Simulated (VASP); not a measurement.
Write the native input for VASP 6.6.1 that does the following.

| Property | Result |
| --- | --- |
| Task | single point |
| Functional | LDA |
| Potentials or basis | VASP PAW LDA potentials, release 64 (Ta_pv) |
| Cutoff | 500 eV |
| k mesh | 11 × 11 × 6 |
| Occupations | methfessel-paxton, width 0.05 eV |
| Spin | no spin polarisation |
| Dipole correction | no |
| Further INCAR settings | ALGO = Normal; EDIFF = 1e-06; NBANDS = 18 |

The structure of Ta lies in POSCAR:

```
Ta
1.0
    2.9003720700      0.0000000000      0.0000000000
   -1.4501860400      2.5117959000      0.0000000000
    0.0000000000      0.0000000000      5.1662740000
Ta
2
Direct
    0.6666666700      0.3333333300      0.7500000000
    0.3333333300      0.6666666700      0.2500000000
```

This isn't the form of Ta at room conditions, which is bcc.

The input as run:

INCAR

```
PREC = Accurate
ENCUT = 500
EDIFF = 1E-6
ISMEAR = 1
SIGMA = 0.05
LREAL = False
LASPH = True
NELM = 120
ALGO = Normal
ISIF = 2
LWAVE = False
LCHARG = False
NBANDS = 18
GGA_COMPAT = False
```

KPOINTS

```
regular mesh
0
Gamma
  11 11 6
```

Potentials or basis: VASP PAW LDA potentials, release 64 (Ta_pv).

Run with:

```bash
$ cat potpaw_LDA.64/Ta_pv/POTCAR > POTCAR
$ mpirun -np 1 vasp_std > vasp.out
```

Results of the run:

```yaml
Pressure: -11.2 GPa
Band_gap_on_the_k_mesh: zero (bands 11 and 12 overlap by 2.23 eV)
```

Caveat: the cell stands under tension; spin-orbit coupling is left out, which moves the levels of the heavy elements.

It used 34 s of CPU time on 1 thread of Intel Xeon 8481C (shared host).
